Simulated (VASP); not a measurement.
# KYSe2 (P4/mmm) in VASP: single point with HSE06

Aim: the single point of KYSe2 with HSE06.

Everything below comes from runs of VASP 6.6.1. Logs are shortened: lines on timing, memory, paths and dates and some standing lists are left out, and cuts for length are marked.

## 1. The cell of the first run

The structure is tetragonal, space group P4/mmm (No. 123). Conventional cell: a = 4.320 Å, b = 4.320 Å, c = 5.868 Å, α = 90.00°, β = 90.00°, γ = 90.00°. Within 3.9 Å of K (site symmetry 4/mmm) lie 6 Se at 2.93 to 3.05 Å. Within 3.9 Å of Se (site symmetry 4/mmm) lie 2 K at 2.93 Å and 4 Y at 3.05 Å. Within 3.9 Å of Se (site symmetry 4/mmm) lie 2 Y at 2.93 Å and 4 K at 3.05 Å. Within 3.9 Å of Y (site symmetry 4/mmm) lie 6 Se at 2.93 to 3.05 Å.

## 2. Single point, HSE06

The input, POSCAR:

```
KYSe2
1.0
    4.3197464662      0.0000000000      0.0000000000
    0.0000000000      4.3197464662      0.0000000000
    0.0000000000      0.0000000000      5.8682760692
K Se Y
1 2 1
Direct
    0.0000000000      0.0000000000      0.0000000000
    0.0000000000      0.0000000000      0.5000000000
    0.5000000000      0.5000000000      0.0000000000
    0.5000000000      0.5000000000      0.5000000000
```

The input, INCAR.step1:

```
PREC     = Accurate       # precision mode
ENCUT    = 520            # plane-wave cutoff, eV
EDIFF    = 1E-5           # SCF threshold, eV
ISMEAR   = 0              # smearing method
SIGMA    = 0.01           # smearing width, eV
LREAL    = F              # projectors in reciprocal space
LASPH    = T              # aspherical terms in the spheres
NELM     = 80             # most SCF steps
ALGO     = Normal         # electronic algorithm
ISIF     = 2              # what is computed and relaxed
LWAVE    = T              # write WAVECAR
LCHARG   = F              # write CHGCAR
NBANDS   = 24             # bands
GGA      = PE             # functional
KPAR     = 2
```

The input, INCAR.step2:

```
PREC     = Accurate       # precision mode
ENCUT    = 520            # plane-wave cutoff, eV
EDIFF    = 1E-7           # SCF threshold, eV
ISMEAR   = 0              # smearing method
SIGMA    = 0.01           # smearing width, eV
LREAL    = F              # projectors in reciprocal space
LASPH    = T              # aspherical terms in the spheres
NELM     = 80             # most SCF steps
ALGO     = Normal         # electronic algorithm
ISIF     = 2              # what is computed and relaxed
LWAVE    = F              # write WAVECAR
LCHARG   = F              # write CHGCAR
GGA      = PE             # functional
LHFCALC  = T              # exact exchange
HFSCREEN = 0.2079         # screening, 1/A
PRECFOCK = Normal       
NBANDS   = 24             # bands
ISTART   = 1            
KPAR     = 2
```

The input, KPOINTS:

```
Automatic mesh
0
Gamma
  4 4 4
```

Potentials or basis: VASP PAW PBE potentials, release 64 (K_sv, Se, Y_sv).

Run with:

```
$ cat potpaw_PBE.64/K_sv/POTCAR potpaw_PBE.64/Se/POTCAR potpaw_PBE.64/Y_sv/POTCAR > POTCAR
$ cp INCAR.step1 INCAR
$ mpirun -np 2 vasp_std > vasp.out
$ cp INCAR.step2 INCAR
$ mpirun -np 2 vasp_std > vasp.out
```

OUTCAR:

```text
PREC = Accurate
   ENCUT = 520
   EDIFF = 1E-7
   ISMEAR = 0
   LREAL = F
   LASPH = T
   NELM = 80
   ISIF = 2
   GGA = PE
   LHFCALC = T
   HFSCREEN = 0.2079
   PRECFOCK = Normal
   ISTART = 1

 ion  position               nearest neighbor table
   1  0.000  0.000  0.000-   2 2.93   2 2.93   3 3.05   3 3.05   3 3.05   3 3.05
   2  0.000  0.000  0.500-   1 2.93   1 2.93   4 3.05   4 3.05   4 3.05   4 3.05
   3  0.500  0.500  0.000-   4 2.93   4 2.93   1 3.05   1 3.05   1 3.05   1 3.05
   4  0.500  0.500  0.500-   3 2.93   3 2.93   2 3.05   2 3.05   2 3.05   2 3.05

  LATTYP: Found a simple tetragonal cell.
 ALAT       =     4.3197464662
 C/A-ratio  =     1.3584769651

  Lattice vectors:

 A1 = (   4.3197464662,   0.0000000000,   0.0000000000)
 A2 = (   0.0000000000,   4.3197464662,   0.0000000000)
 A3 = (   0.0000000000,   0.0000000000,   5.8682760692)

Analysis of symmetry for initial positions (statically):
=====================================================================
 Subroutine PRICEL returns:
 Original cell was already a primitive cell.

 Routine SETGRP: Setting up the symmetry group for a
 simple tetragonal supercell.

 Subroutine GETGRP returns: Found 16 space group operations
 (whereof 16 operations were pure point group operations)
 out of a pool of 16 trial point group operations.

The static configuration has the point symmetry D_4h.

Analysis of symmetry for dynamics (positions and initial velocities):
=====================================================================
 Subroutine PRICEL returns:
 Original cell was already a primitive cell.

 Routine SETGRP: Setting up the symmetry group for a
 simple tetragonal supercell.

 Subroutine GETGRP returns: Found 16 space group operations
 (whereof 16 operations were pure point group operations)
 out of a pool of 16 trial point group operations.

The dynamic configuration has the point symmetry D_4h.

 Subroutine INISYM returns: Found 16 space group operations
 (whereof 16 operations are pure point group operations),
 and found     1 'primitive' translations

----------------------------------------------------------------------------------------

                                     Primitive cell

  volume of cell :     109.5033

  direct lattice vectors                    reciprocal lattice vectors
     4.319746466  0.000000000  0.000000000     0.231495068  0.000000000  0.000000000
     0.000000000  4.319746466  0.000000000     0.000000000  0.231495068  0.000000000
     0.000000000  0.000000000  5.868276069     0.000000000  0.000000000  0.170407797

  length of vectors
     4.319746466  4.319746466  5.868276069     0.231495068  0.231495068  0.170407797

  position of ions in fractional coordinates (direct lattice)
     0.000000000  0.000000000  0.000000000
     0.000000000  0.000000000  0.500000000
     0.500000000  0.500000000  0.000000000
     0.500000000  0.500000000  0.500000000

  ion indices of the primitive-cell ions
   primitive index   ion index
                 1           1
                 2           2
                 3           3
                 4           4

----------------------------------------------------------------------------------------

 KPOINTS: Automatic mesh

Automatic generation of k-mesh.
 Grid dimensions read from file:
 generate k-points for:    4    4    4

 Generating k-lattice:

  Cartesian coordinates                     Fractional coordinates (reciprocal lattice)
     0.057873767  0.000000000  0.000000000     0.250000000  0.000000000  0.000000000
     0.000000000  0.057873767  0.000000000     0.000000000  0.250000000  0.000000000
     0.000000000  0.000000000  0.042601949     0.000000000  0.000000000  0.250000000

  Length of vectors
     0.057873767  0.057873767  0.042601949

  Shift w.r.t. Gamma in fractional coordinates (k-lattice)
     0.000000000  0.000000000  0.000000000

 Subroutine IBZKPT returns following result:
 ===========================================

 Found     18 irreducible k-points:

 Following reciprocal coordinates:
            Coordinates               Weight
  0.000000  0.000000  0.000000      1.000000
  0.250000  0.000000  0.000000      4.000000
  0.500000  0.000000  0.000000      2.000000
  0.250000  0.250000  0.000000      4.000000
  0.500000  0.250000  0.000000      4.000000
  0.500000  0.500000  0.000000      1.000000
[... 10 lines left out ...]
  0.500000  0.250000  0.500000      4.000000
  0.500000  0.500000  0.500000      1.000000
   k-points           NKPTS =     18   k-points in BZ     NKDIM =     64   number of bands    NBANDS=     24
   number of dos      NEDOS =    301   number of ions     NIONS =      4
   total plane-waves  NPLWV =  49152
   dimension x,y,z NGX =    32 NGY =   32 NGZ =   48
   dimension x,y,z NGXF=    64 NGYF=   64 NGZF=   96
   ions per type =               1   2   1
   NGX,Y,Z   is equivalent  to a cutoff of  12.32, 12.32, 13.60 a.u.
   NGXF,Y,Z  is equivalent  to a cutoff of  24.63, 24.63, 27.20 a.u.
 SYSTEM =  unknown system
   PREC   = accura    normal or accurate (medium, high low for compatibility)
   ISTART =      1    job   : 0-new  1-cont  2-samecut
   ICHARG =      0    charge: 1-file 2-atom 10-const
   ISPIN  =      1    spin polarized calculation?
   LNONCOLLINEAR =      F non collinear calculations
   LSORBIT =      F    spin-orbit coupling
   LASPH  =      T    aspherical Exc in radial PAW
   ENCUT  =  520.0 eV  38.22 Ry    6.18 a.u.   8.03  8.03 10.91*2*pi/ulx,y,z
   NELM   =     80;   NELMIN=  2; NELMDL=  0     # of ELM steps
   EDIFF  = 0.1E-06   stopping-criterion for ELM
   LREAL  =      F    real-space projection
   EDIFFG = 0.1E-05   stopping-criterion for IOM
   NSW    =      0    number of steps for IOM
   IBRION =     -1    ionic relax: 0-MD 1-quasi-New 2-CG
   NFREE  =      0    steps in history (QN), initial steepest desc. (CG)
   ISIF   =      2    stress and relaxation
   ISYM   =      3    0-nonsym 1-usesym 2-fastsym
   POTIM  = 0.5000    time-step for ionic-motion
   TEBEG  =    0.0;   TEEND  =   0.0 temperature during run
   PSTRESS=    0.0 pullay stress
   NELECT =      32.0000    total number of electrons
   NUPDOWN=      -1.0000    fix difference up-down
   EMIN   =  10.00;   EMAX   =-10.00  energy-range for DOS
   EFERMI =   0.00;   METHOD = LEGACY
   ISMEAR =     0;   SIGMA  =   0.01  broadening in eV -4-tet -1-fermi 0-gaus
   EFERMI_NEDOS =   21; number of points for ismear=-14 and -15
   IALGO  =     38    algorithm
   IMIX   =      1    mixing-type and parameters
     AMIX     =   0.40;   BMIX     =  1.00
     AMIX_MAG =   1.60;   BMIX_MAG =  1.00
  volume/ion in A,a.u.               =      27.38       184.74
  Fermi-wavevector in a.u.,A,eV,Ry     =   1.086382  2.052964 16.057941  1.180225
  Thomas-Fermi vector in A             =   2.222517
   LORBIT       =      0    0 simple, 1 ext, 2 COOP (PROOUT), +10 PAW based schemes
   GGA     = PE    functional components
   LHFCALC =     T    Hartree Fock is set to
   PRECFOCK=normal    Normal, Fast or Accurate (Low or Medium for compatibility)
   ENCUT4O =  -1.0   cutoff for four orbital integrals eV
   NKREDX  =     1    reduce k-point grid by
   NKREDY  =     1    reduce k-point grid by
   NKREDZ  =     1    reduce k-point grid by
   AEXX    =    0.2500 exact exchange contribution
   HFSCREEN=    0.2079 screening length (either q_TF or 0.3 A-1)
   HFSCREENC=   0.2079 screening length for correlation (either q_TF or 0.3 A-1)
   ENCUTFOCK=  -1.0 apply spherical cutoff to Coloumb kernel
   IVDW    =     0    specifies the selected vdW correction
   LEPSILON=     F    determine dielectric tensor
   LRPA    =     F    only Hartree local field effects (RPA)
 non-spin polarized calculation
 Gauss-broadening in eV      SIGMA  =   0.01
  energy-cutoff  :      520.00
  volume of cell :      109.50
 maximum number of plane-waves:      2976
  NGX = 28; NGY = 28; NGZ = 36

 number of electron      32.0000004 magnetization

 Free energy of the ion-electron system (eV)
  ---------------------------------------------------
  ext. energy  EPLUGINS =         0.00000000
  ---------------------------------------------------
  free energy    TOTEN  =       -23.79359249 eV

  energy without entropy =      -23.79359249  energy(sigma->0) =      -23.79359249

 E-fermi :   1.7377     XC(G=0):  -7.5697

 val. band max:        1.6907673202   @ k =   0.0000   0.0000   0.0000
 cond. band min:       2.6319280144   @ k =   0.0000   0.0000   0.0000
 fundamental gap:      0.9411606942
 Fermi energy:         1.7376659981

 k-point     1 :       0.0000    0.0000    0.0000
  band No.  band energies     occupation
      1     -44.8780      2.00000
      2     -29.0800      2.00000
      3     -23.4625      2.00000
      4     -23.4625      2.00000
      5     -23.3446      2.00000
      6     -11.9731      2.00000
[... 16 lines left out ...]
     23       7.8923      0.00000
     24       8.6217      0.00000

 k-point     2 :       0.2500    0.0000    0.0000
  band No.  band energies     occupation
      1     -44.8770      2.00000
      2     -29.0765      2.00000
      3     -23.4949      2.00000
      4     -23.4567      2.00000
      5     -23.3419      2.00000
      6     -11.8586      2.00000
[... 16 lines left out ...]
     23       8.7681      0.00000
     24       9.1869      0.00000

 k-point     3 :       0.5000    0.0000    0.0000
  band No.  band energies     occupation
      1     -44.8760      2.00000
      2     -29.0729      2.00000
      3     -23.5270      2.00000
      4     -23.4509      2.00000
      5     -23.3392      2.00000
      6     -12.0015      2.00000
[... 16 lines left out ...]
     23       8.2432      0.00000
     24       9.6541      0.00000

 k-point     4 :       0.2500    0.2500    0.0000
  band No.  band energies     occupation
      1     -44.8760      2.00000
      2     -29.0731      2.00000
      3     -23.4895      2.00000
      4     -23.4862      2.00000
      5     -23.3395      2.00000
      6     -11.7892      2.00000
[... 16 lines left out ...]
     23       9.0672      0.00000
     24       9.8674      0.00000

 k-point     5 :       0.5000    0.2500    0.0000
  band No.  band energies     occupation
      1     -44.8750      2.00000
      2     -29.0697      2.00000
      3     -23.5188      2.00000
      4     -23.4808      2.00000
      5     -23.3371      2.00000
      6     -11.7755      2.00000
[... 289 lines left out ...]
 k-point    16 :       0.2500    0.2500    0.5000
  band No.  band energies     occupation
      1     -44.8760      2.00000
      2     -29.0726      2.00000
      3     -23.4889      2.00000
      4     -23.4854      2.00000
      5     -23.3449      2.00000
      6     -12.4217      2.00000
[... 16 lines left out ...]
     23       8.6827      0.00000
     24       9.0218      0.00000

 k-point    17 :       0.5000    0.2500    0.5000
  band No.  band energies     occupation
      1     -44.8750      2.00000
      2     -29.0691      2.00000
      3     -23.5182      2.00000
      4     -23.4799      2.00000
      5     -23.3426      2.00000
      6     -12.3732      2.00000
[... 16 lines left out ...]
     23       8.7719      0.00000
     24       9.1823      0.00000

 k-point    18 :       0.5000    0.5000    0.5000
  band No.  band energies     occupation
      1     -44.8739      2.00000
      2     -29.0659      2.00000
      3     -23.5096      2.00000
      4     -23.5096      2.00000
      5     -23.3404      2.00000
      6     -12.3939      2.00000
[... 16 lines left out ...]
     23       8.4565      0.00000
     24      10.6720      0.00000

------------------------ aborting loop because EDIFF is reached ----------------------------------------

  FORCE on cell =-STRESS in cart. coord.  units (eV):
  Direction    XX          YY          ZZ          XY          YZ          ZX
  --------------------------------------------------------------------------------------
  -------------------------------------------------------------------------------------
  Total        0.0119885      0.0119885     -0.2712034      0.0000000     -0.0000000      0.0000000
  in kB        0.1754076      0.1754076     -3.9680642      0.0000000     -0.0000000      0.0000000
  external PRESSURE =      -1.2057497 kB  Pullay stress =       0.0000000 kB

 VOLUME and BASIS-vectors are now :
 -----------------------------------------------------------------------------
  energy-cutoff  :      520.00
  volume of cell :      109.50
      direct lattice vectors                 reciprocal lattice vectors
     4.319746466  0.000000000  0.000000000     0.231495068  0.000000000  0.000000000
     0.000000000  4.319746466  0.000000000     0.000000000  0.231495068  0.000000000
     0.000000000  0.000000000  5.868276069     0.000000000  0.000000000  0.170407797

 POSITION                                       TOTAL-FORCE (eV/Angst)
 -----------------------------------------------------------------------------------
      0.00000      0.00000      0.00000         0.000000      0.000000      0.000000
      0.00000      0.00000      2.93414         0.000000      0.000000      0.000000
      2.15987      2.15987      0.00000         0.000000      0.000000      0.000000
      2.15987      2.15987      2.93414         0.000000      0.000000      0.000000
 -----------------------------------------------------------------------------------
    total drift:                               -0.000001     -0.000001     -0.000000

  FREE ENERGIE OF THE ION-ELECTRON SYSTEM (eV)
  ---------------------------------------------------
  free  energy   TOTEN  =       -23.7935924880 eV

  energy  without entropy=      -23.7935924880  energy(sigma->0) =      -23.79359249
```

Wall time 82 min (2 MPI ranks of Intel Xeon Platinum 8259CL at 2.50GHz (Skylake/Cascade Lake), shared host); peak memory 0.39 GiB.

Results:

```
Free energy            : -23.7936 eV
Pressure               : -0.1 GPa
Band gap on the k mesh : 0.94 eV
```

Levels at points of the mesh, in eV from the valence-band top:
```csv
k point,band 13,band 14,band 15,band 16,band 17,band 18,band 19,band 20
"(0.00, 0.00, 0.00)",-1.96,-0.47,0.00,0.00,0.94,2.72,2.73,2.98
"(0.50, 0.00, 0.00)",-1.90,-1.86,-1.73,-0.63,3.36,3.60,3.81,4.09
"(0.50, 0.50, 0.00)",-1.34,-1.18,-0.72,-0.72,1.65,1.65,3.62,4.03
"(0.00, 0.00, 0.50)",-1.96,-1.96,-0.51,-0.51,1.04,2.76,2.90,4.30
"(0.50, 0.00, 0.50)",-2.99,-2.58,-1.02,-0.91,3.88,4.43,4.46,4.47
"(0.50, 0.50, 0.50)",-2.81,-2.00,-1.52,-1.52,3.59,3.59,3.69,4.07
```

Caveat: the PAW data sets were made with another functional, which shifts forces and pressure a little. A k mesh can miss the band edges.
